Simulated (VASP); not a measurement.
Input of a VASP 6.6.1 run:

File INCAR:

```
ALGO     = Normal         # electronic algorithm
EDIFF    = 1E-6           # SCF threshold, eV
ENCUT    = 600            # plane-wave cutoff, eV
GGA      = PS             # functional
GGA_COMPAT= False        
ISIF     = 2              # what is computed and relaxed
ISMEAR   = 0              # smearing method
LASPH    = True           # aspherical terms in the spheres
LCHARG   = False          # write CHGCAR
LREAL    = False          # projectors in reciprocal space
LWAVE    = False          # write WAVECAR
NBANDS   = 27             # bands
NELM     = 120            # most SCF steps
PREC     = Accurate       # precision mode
SIGMA    = 0.15           # smearing width, eV
```

The input KPOINTS:

```
k-points
0
Gamma
  18 18 8
```

The input POSCAR:

```
Ta3N
1.0
    3.1205247677      0.0000000000      0.0000000000
   -1.5602623839      2.7024537220      0.0000000000
    0.0000000000      0.0000000000      8.0459191266
Ta N
3 1
Direct
    0.0000000000      0.0000000000      0.5000000000
    0.3333333333      0.6666666667      0.1725859884
    0.6666666667      0.3333333333      0.8274140116
    0.0000000000      0.0000000000      0.0000000000
```

Potentials or basis: VASP PAW PBE potentials, release 64 (Ta_pv, N).

Command:

```console
$ cat potpaw_PBE.64/Ta_pv/POTCAR potpaw_PBE.64/N/POTCAR > POTCAR
$ mpirun -np 1 vasp_std > vasp.out
```

Q: Predict the pressure.

A: -29.6 GPa.

Q: Estimate the largest force.

A: 0.664 eV/Å.

Q: Predict the band gap on the k mesh.

A: Zero (bands 19 and 20 overlap by 0.51 eV).

Forces in eV/Å, atoms in the order of the input:
```
Ta   0.000  0.000  0.000
Ta   0.000  0.000 -0.664
Ta   0.000  0.000  0.664
N    0.000  0.000  0.000
```

Caveat: the cell stands under tension; the PAW data sets were made with another functional, which shifts forces and pressure a little; spin-orbit coupling is left out, which moves the levels of the heavy elements.

Time and hardware: the PBEsol single point behind this (4 atoms in its input) took 6.6 min on one MPI rank of virtual AMD Turin. The host was shared with other jobs, which can slow a run.
